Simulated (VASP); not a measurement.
# K8Mg7SiF24 (a cell with a defect) in VASP: single point with PBEsol

Aim: the single point of K8Mg7SiF24 (a cell with a defect) with PBEsol.

Everything below comes from runs of VASP 6.6.1. Logs are shortened: lines on timing, memory, paths and dates and some standing lists are left out, and cuts for length are marked.

## (1) The cell of the first run

The cell holds a defect, 40 atoms: a = 7.983 Å, b = 7.983 Å, c = 7.983 Å, α = 90.00°, β = 90.00°, γ = 90.00°.

## (2) Single point, PBEsol

File INCAR:

```
SYSTEM = K8Mg7SiF24
ALGO     = Normal         ! electronic algorithm
EDIFF    = 1E-6           ! SCF threshold, eV
ENCUT    = 520            ! plane-wave cutoff, eV
GGA      = PS             ! functional
GGA_COMPAT= .False.      
ISIF     = 2              ! what is computed and relaxed
ISMEAR   = -1             ! smearing method
ISYM     = -1           
LASPH    = .True.         ! aspherical terms in the spheres
LCHARG   = .True.         ! write CHGCAR
LELF     = .True.         ! ELF
LREAL    = Auto         
LVHAR    = .True.       
LWAVE    = .False.        ! write WAVECAR
NBANDS   = 155            ! bands
NELM     = 120            ! most SCF steps
PREC     = Accurate       ! precision mode
SIGMA    = 0.05           ! smearing width, eV
```

File KPOINTS:

```
explicit points
1
Reciprocal
  0.25000000   0.25000000   0.25000000 1
```

File POSCAR:

```
K8Mg7SiF24
1.0
    7.9825440000      0.0000000000      0.0000000000
    0.0000000000      7.9825440000      0.0000000000
    0.0000000000      0.0000000000      7.9825440000
K Si Mg F
8 1 7 24
Direct
    0.9957980000      0.9919230000      0.9953640000
    0.9874520000      0.9866790000      0.5126530000
    0.9855900000      0.5123620000      0.9877450000
    0.9759960000      0.5030330000      0.5068930000
    0.5129020000      0.9863200000      0.9880500000
    0.5064710000      0.9754230000      0.5015850000
    0.5042030000      0.5064980000      0.9777080000
    0.2302450000      0.2338150000      0.2302840000
    0.4568410000      0.4540840000      0.4587360000
    0.2533150000      0.2563150000      0.7451990000
    0.2563660000      0.7436400000      0.2525830000
    0.2500050000      0.7499000000      0.7448190000
    0.7449570000      0.2527400000      0.2577430000
    0.7455350000      0.2486830000      0.7515900000
    0.7505390000      0.7448070000      0.2499250000
    0.7462340000      0.7457350000      0.7462280000
    0.2258290000      0.3205920000      0.9650130000
    0.3411670000      0.2659900000      0.5122730000
    0.2468690000      0.7143180000      0.9981990000
    0.2423500000      0.7896460000      0.5006140000
    0.7649240000      0.2444080000      0.0073490000
    0.7034160000      0.2446230000      0.5081500000
    0.7520100000      0.7530290000      0.9983570000
    0.7587870000      0.7558960000      0.4987700000
    0.9657960000      0.2265570000      0.3195520000
    0.9994920000      0.2470800000      0.7188710000
    0.0058940000      0.7600790000      0.2459550000
    0.9985980000      0.7502380000      0.7526240000
    0.5120350000      0.3392120000      0.2690930000
    0.5014040000      0.2409670000      0.7891500000
    0.5065160000      0.7093370000      0.2449940000
    0.4987230000      0.7590200000      0.7560950000
    0.3063840000      0.9659030000      0.2175740000
    0.2452680000      0.0059840000      0.7650140000
    0.2699420000      0.5123060000      0.3430200000
    0.2478840000      0.5065290000      0.7003830000
    0.7194210000      0.9990670000      0.2478430000
    0.7538740000      0.9975380000      0.7520280000
    0.7858530000      0.5008290000      0.2417390000
    0.7558490000      0.4979490000      0.7594190000
```

Potentials or basis: VASP PAW PBE potentials, release 64 (K_sv, Si, Mg, F).

Started as:

```sh
> cat potpaw_PBE.64/K_sv/POTCAR potpaw_PBE.64/Si/POTCAR potpaw_PBE.64/Mg/POTCAR potpaw_PBE.64/F/POTCAR > POTCAR
> mpirun -np 1 vasp_std > vasp.out
```

OUTCAR:

```text
SYSTEM = K8Mg7SiF24
   EDIFF = 1E-6
   ENCUT = 520
   GGA = PS
   ISIF = 2
   ISMEAR = -1
   ISYM = -1
   LASPH = .True.
   LREAL = Auto
   NELM = 120
   PREC = Accurate

 ion  position               nearest neighbor table
   1  0.996  0.992  0.995-  34 2.71  23 2.72  27 2.73  21 2.73  28 2.73  38 2.74   8 3.28  16 3.43
                            12 3.44  15 3.44  14 3.46  11 3.53  10 3.56  13 3.57
   2  0.987  0.987  0.513-  25 2.46  20 2.57  24 2.60  26 2.65  38 2.67  28 2.69  27 2.80  16 3.30
                            12 3.38  15 3.42  14 3.43  13 3.52  10 3.55  11 3.56   8 3.57
   3  0.986  0.512  0.988-  17 2.46  39 2.58  40 2.59  19 2.64  28 2.67  23 2.68  21 2.78  16 3.29
                            15 3.37  14 3.41  12 3.44  10 3.53   8 3.54  11 3.54  13 3.55
   4  0.976  0.503  0.507-  39 2.60  26 2.66  24 2.66  36 2.66  25 2.67  40 2.67  35 2.69  28 2.79
                            16 3.28  15 3.34  14 3.36  13 3.37  12 3.50  10 3.52  11 3.58   8 3.69
   5  0.513  0.986  0.988-  33 2.47  30 2.58  32 2.59  37 2.65  23 2.67  38 2.69  34 2.79  16 3.30
                            14 3.38  15 3.42  12 3.43  11 3.52  13 3.55  10 3.56   8 3.57
   6  0.506  0.975  0.502-  20 2.58  37 2.65  22 2.66  32 2.67  24 2.67  18 2.67  33 2.77  38 2.82
                            16 3.29  12 3.35  15 3.35  11 3.37  13 3.51  14 3.52  10 3.59   8 3.72
   7  0.504  0.506  0.978-  30 2.60  19 2.65  40 2.66  17 2.67  31 2.68  32 2.68  29 2.68  23 2.80
                            16 3.29  14 3.35  12 3.37  10 3.38  15 3.49  11 3.51  13 3.58   8 3.69
   8  0.230  0.234  0.230-  33 2.23  17 2.23  25 2.23  35 2.42  29 2.42  18 2.43   9 3.11   1 3.28
                             3 3.54   2 3.57   5 3.57   7 3.69   4 3.69   6 3.72
   9  0.457  0.454  0.459-  18 1.81  35 1.82  29 1.82   8 3.11  10 3.22  13 3.23  11 3.26
  10  0.253  0.256  0.745-  17 1.84  18 1.99  34 2.01  30 2.01  36 2.03  26 2.04   9 3.22   7 3.38
                             4 3.52   3 3.53   2 3.55   1 3.56   5 3.56   6 3.59
  11  0.256  0.744  0.253-  33 1.84  35 1.99  27 2.00  31 2.02  20 2.02  19 2.05   9 3.26   6 3.37
                             7 3.51   5 3.52   1 3.53   3 3.54   2 3.56   4 3.58
  12  0.250  0.750  0.745-  36 1.97  20 1.98  32 1.99  28 2.01  19 2.04  34 2.05   6 3.35   7 3.37
                             2 3.38   5 3.43   3 3.44   1 3.44   4 3.50
  13  0.745  0.253  0.258-  25 1.84  29 1.99  21 2.01  39 2.01  22 2.03  37 2.04   9 3.23   4 3.37
                             6 3.51   2 3.52   5 3.55   3 3.55   1 3.57   7 3.58
  14  0.746  0.249  0.752-  22 1.97  30 1.97  40 1.99  38 2.01  26 2.04  21 2.05   7 3.35   4 3.36
                             5 3.38   3 3.41   2 3.43   1 3.46   6 3.52
  15  0.751  0.745  0.250-  31 1.97  39 1.97  24 1.99  23 2.01  27 2.04  37 2.04   4 3.34   6 3.35
                             3 3.37   5 3.42   2 3.42   1 3.44   7 3.49
  16  0.746  0.746  0.746-  24 1.98  32 1.98  40 1.98  38 2.01  23 2.01  28 2.02   4 3.28   7 3.29
                             3 3.29   6 3.29   2 3.30   5 3.30   1 3.43
  17  0.226  0.321  0.965-  10 1.84   8 2.23   3 2.46   7 2.67
  18  0.341  0.266  0.512-   9 1.81  10 1.99   8 2.43   6 2.67
  19  0.247  0.714  0.998-  12 2.04  11 2.05   3 2.64   7 2.65
  20  0.242  0.790  0.501-  12 1.98  11 2.02   2 2.57   6 2.58
  21  0.765  0.244  0.007-  13 2.01  14 2.05   1 2.73   3 2.78
  22  0.703  0.245  0.508-  14 1.97  13 2.03   6 2.66
  23  0.752  0.753  0.998-  15 2.01  16 2.01   5 2.67   3 2.68   1 2.72   7 2.80
  24  0.759  0.756  0.499-  16 1.98  15 1.99   2 2.60   4 2.66   6 2.67
  25  0.966  0.227  0.320-  13 1.84   8 2.23   2 2.46   4 2.67
  26  0.999  0.247  0.719-  10 2.04  14 2.04   2 2.65   4 2.66
  27  0.006  0.760  0.246-  11 2.00  15 2.04   1 2.73   2 2.80
  28  0.999  0.750  0.753-  12 2.01  16 2.02   3 2.67   2 2.69   1 2.73   4 2.79
  29  0.512  0.339  0.269-   9 1.82  13 1.99   8 2.42   7 2.68
  30  0.501  0.241  0.789-  14 1.97  10 2.01   5 2.58   7 2.60
  31  0.507  0.709  0.245-  15 1.97  11 2.02   7 2.68
  32  0.499  0.759  0.756-  16 1.98  12 1.99   5 2.59   6 2.67   7 2.68
  33  0.306  0.966  0.218-  11 1.84   8 2.23   5 2.47   6 2.77
  34  0.245  0.006  0.765-  10 2.01  12 2.05   1 2.71   5 2.79
  35  0.270  0.512  0.343-   9 1.82  11 1.99   8 2.42   4 2.69
  36  0.248  0.507  0.700-  12 1.97  10 2.03   4 2.66
  37  0.719  0.999  0.248-  13 2.04  15 2.04   6 2.65   5 2.65
  38  0.754  0.998  0.752-  14 2.01  16 2.01   2 2.67   5 2.69   1 2.74   6 2.82
  39  0.786  0.501  0.242-  15 1.97  13 2.01   3 2.58   4 2.60
  40  0.756  0.498  0.759-  16 1.98  14 1.99   3 2.59   7 2.66   4 2.67

IMPORTANT INFORMATION: All symmetrisations will be switched off!
NOSYMM: (Re-)initialisation of all symmetry stuff for point group C_1.

----------------------------------------------------------------------------------------

                                     Primitive cell

  volume of cell :     508.6558

  direct lattice vectors                    reciprocal lattice vectors
     7.982544000  0.000000000  0.000000000     0.125273346  0.000000000  0.000000000
     0.000000000  7.982544000  0.000000000     0.000000000  0.125273346  0.000000000
     0.000000000  0.000000000  7.982544000     0.000000000  0.000000000  0.125273346

  length of vectors
     7.982544000  7.982544000  7.982544000     0.125273346  0.125273346  0.125273346

  position of ions in fractional coordinates (direct lattice)
     0.995798000  0.991923000  0.995364000
     0.987452000  0.986679000  0.512653000
     0.985590000  0.512362000  0.987745000
     0.975996000  0.503033000  0.506893000
     0.512902000  0.986320000  0.988050000
     0.506471000  0.975423000  0.501585000
[... 32 lines left out ...]
     0.785853000  0.500829000  0.241739000
     0.755849000  0.497949000  0.759419000

  ion indices of the primitive-cell ions
   primitive index   ion index
                 1           1
                 2           2
                 3           3
                 4           4
                 5           5
                 6           6
[... 32 lines left out ...]
                39          39
                40          40

----------------------------------------------------------------------------------------

 KPOINTS: explicit points

Read explicit list of k-points.

 Found      1 k-points:

 Following reciprocal coordinates:
            Coordinates               Weight
  0.250000  0.250000  0.250000      1.000000
   k-points           NKPTS =      1   k-points in BZ     NKDIM =      1   number of bands    NBANDS=    155
   number of dos      NEDOS =    301   number of ions     NIONS =     40
   total plane-waves  NPLWV = 216000
   dimension x,y,z NGX =    60 NGY =   60 NGZ =   60
   dimension x,y,z NGXF=   120 NGYF=  120 NGZF=  120
   ions per type =               8   1   7  24
   NGX,Y,Z   is equivalent  to a cutoff of  12.50, 12.50, 12.50 a.u.
   NGXF,Y,Z  is equivalent  to a cutoff of  24.99, 24.99, 24.99 a.u.
 SYSTEM =  K8Mg7SiF24
   PREC   = accura    normal or accurate (medium, high low for compatibility)
   ISTART =      0    job   : 0-new  1-cont  2-samecut
   ICHARG =      2    charge: 1-file 2-atom 10-const
   ISPIN  =      1    spin polarized calculation?
   LNONCOLLINEAR =      F non collinear calculations
   LSORBIT =      F    spin-orbit coupling
   LASPH  =      T    aspherical Exc in radial PAW
   ENCUT  =  520.0 eV  38.22 Ry    6.18 a.u.  14.84 14.84 14.84*2*pi/ulx,y,z
   NELM   =    120;   NELMIN=  2; NELMDL= -5     # of ELM steps
   EDIFF  = 0.1E-05   stopping-criterion for ELM
   LREAL  =      T    real-space projection
   EDIFFG = 0.1E-04   stopping-criterion for IOM
   NSW    =      0    number of steps for IOM
   IBRION =     -1    ionic relax: 0-MD 1-quasi-New 2-CG
   NFREE  =      0    steps in history (QN), initial steepest desc. (CG)
   ISIF   =      2    stress and relaxation
   ISYM   =     -1    0-nonsym 1-usesym 2-fastsym
   POTIM  = 0.5000    time-step for ionic-motion
   TEBEG  =    0.0;   TEEND  =   0.0 temperature during run
   PSTRESS=    0.0 pullay stress
   NELECT =     258.0000    total number of electrons
   NUPDOWN=      -1.0000    fix difference up-down
   EMIN   =  10.00;   EMAX   =-10.00  energy-range for DOS
   EFERMI =   0.00;   METHOD = LEGACY
   ISMEAR =    -1;   SIGMA  =   0.05  broadening in eV -4-tet -1-fermi 0-gaus
   EFERMI_NEDOS =   21; number of points for ismear=-14 and -15
   IALGO  =     38    algorithm
   IMIX   =      4    mixing-type and parameters
     AMIX     =   0.40;   BMIX     =  1.00
     AMIX_MAG =   1.60;   BMIX_MAG =  1.00
  volume/ion in A,a.u.               =      12.72        85.81
  Fermi-wavevector in a.u.,A,eV,Ry     =   1.305590  2.467207 23.192011  1.704565
  Thomas-Fermi vector in A             =   2.436449
   LORBIT       =      0    0 simple, 1 ext, 2 COOP (PROOUT), +10 PAW based schemes
   GGA     = PS    functional components
   LHFCALC =     F    Hartree Fock is set to
   AEXX    =    0.0000 exact exchange contribution
   IVDW    =     0    specifies the selected vdW correction
   LEPSILON=     F    determine dielectric tensor
   LRPA    =     F    only Hartree local field effects (RPA)
 non-spin polarized calculation
  energy-cutoff  :      520.00
  volume of cell :      508.66
 maximum number of plane-waves:     13679
 NGX is ok and might be reduce to    60

 number of electron     257.9999957 magnetization

 Free energy of the ion-electron system (eV)
  ---------------------------------------------------
  ext. energy  EPLUGINS =         0.00000000
  ---------------------------------------------------
  free energy    TOTEN  =      -198.50845872 eV

  energy without entropy =     -198.50845872  energy(sigma->0) =     -198.50845872

 E-fermi :   2.0719     XC(G=0):  -9.9276

 val. band max:        0.7814644877   @ k =   0.2500   0.2500   0.2500
 cond. band min:       6.2156368342   @ k =   0.2500   0.2500   0.2500
 fundamental gap:      5.4341723465
 Fermi energy:         2.0719389751

 k-point     1 :       0.2500    0.2500    0.2500
  band No.  band energies     occupation
      1     -27.3345      2.00000
      2     -26.8744      2.00000
      3     -26.8391      2.00000
      4     -26.8323      2.00000
      5     -26.7589      2.00000
      6     -26.7553      2.00000
[... 133 lines left out ...]
    140       8.8639      0.00000
    141       8.9228      0.00000
 [bands above 141 left out]

------------------------ aborting loop because EDIFF is reached ----------------------------------------

  FORCE on cell =-STRESS in cart. coord.  units (eV):
  Direction    XX          YY          ZZ          XY          YZ          ZX
  --------------------------------------------------------------------------------------
  -------------------------------------------------------------------------------------
  Total       12.5250506     12.7203221     12.2138974      0.0124282     -0.1269916     -0.4163745
  in kB       39.4517351     40.0668065     38.4716565      0.0391467     -0.4000015     -1.3115073
  external PRESSURE =      39.3300661 kB  Pullay stress =       0.0000000 kB

 VOLUME and BASIS-vectors are now :
 -----------------------------------------------------------------------------
  energy-cutoff  :      520.00
  volume of cell :      508.66
      direct lattice vectors                 reciprocal lattice vectors
     7.982544000  0.000000000  0.000000000     0.125273346  0.000000000  0.000000000
     0.000000000  7.982544000  0.000000000     0.000000000  0.125273346  0.000000000
     0.000000000  0.000000000  7.982544000     0.000000000  0.000000000  0.125273346

 POSITION                                       TOTAL-FORCE (eV/Angst)
 -----------------------------------------------------------------------------------
      7.94900      7.91807      7.94554         0.008403      0.012352      0.012773
      7.88238      7.87621      4.09228         0.015120      0.003128     -0.007361
      7.86752      4.08995      7.88472         0.008026     -0.007999      0.010577
      7.79093      4.01548      4.04630         0.008419      0.002874     -0.000895
      4.09426      7.87334      7.88715        -0.007711      0.010659      0.008015
      4.04293      7.78636      4.00392        -0.004875      0.007761      0.001409
[... 32 lines left out ...]
      6.27311      3.99789      1.92969        -0.018773      0.000084      0.001274
      6.03360      3.97490      6.06210        -0.011896     -0.001913     -0.011745
 -----------------------------------------------------------------------------------
    total drift:                               -0.009642      0.001025      0.008325

  FREE ENERGIE OF THE ION-ELECTRON SYSTEM (eV)
  ---------------------------------------------------
  free  energy   TOTEN  =      -198.5084587234 eV

  energy  without entropy=     -198.5084587234  energy(sigma->0) =     -198.50845872
```

Run time: 2.5 min. Hardware: 1 thread of Intel Xeon Platinum 8559C (Emerald Rapids), shared host; peak memory 0.49 GiB.

What came out:

```
Free energy            : -198.5085 eV
Pressure               : 3.9 GPa
Largest force          : 0.152 eV/Å
Band gap on the k mesh : 5.43 eV
```

Forces in eV/Å, atoms in the order of the input:
```
K    0.008  0.012  0.013
K    0.015  0.003 -0.007
K    0.008 -0.008  0.011
K    0.008  0.003 -0.001
K   -0.008  0.011  0.008
K   -0.005  0.008  0.001
K    0.001  0.000  0.010
K    0.001  0.006  0.002
Si   0.091  0.088  0.084
Mg   0.014  0.000 -0.024
Mg   0.001 -0.028  0.015
Mg   0.003 -0.008 -0.010
Mg  -0.026  0.013  0.001
Mg  -0.009  0.002 -0.007
Mg  -0.008 -0.007  0.005
Mg  -0.007 -0.003 -0.007
F    0.006 -0.001 -0.069
F   -0.043 -0.048  0.067
F   -0.003  0.021  0.007
F    0.000 -0.025 -0.001
F   -0.010  0.000 -0.002
F    0.008  0.012  0.001
F    0.001  0.000  0.006
F   -0.012 -0.014 -0.003
F   -0.073  0.004  0.000
F    0.006 -0.002  0.019
F   -0.001 -0.005 -0.002
F    0.007  0.002  0.001
F    0.069 -0.043 -0.045
F    0.002  0.003 -0.024
F    0.004  0.005  0.012
F    0.002 -0.014 -0.013
F    0.008 -0.070  0.010
F   -0.005  0.000 -0.010
F   -0.046  0.071 -0.043
F    0.008  0.005  0.010
F    0.014  0.004 -0.006
F   -0.001  0.005  0.004
F   -0.019  0.000  0.001
F   -0.012 -0.002 -0.012
```

Stress tensor (GPa, compression positive):
```
 3.95  0.00 -0.13
 0.00  4.01 -0.04
-0.13 -0.04  3.85
```

Caveat: the PAW data sets were made with another functional, which shifts forces and pressure a little.
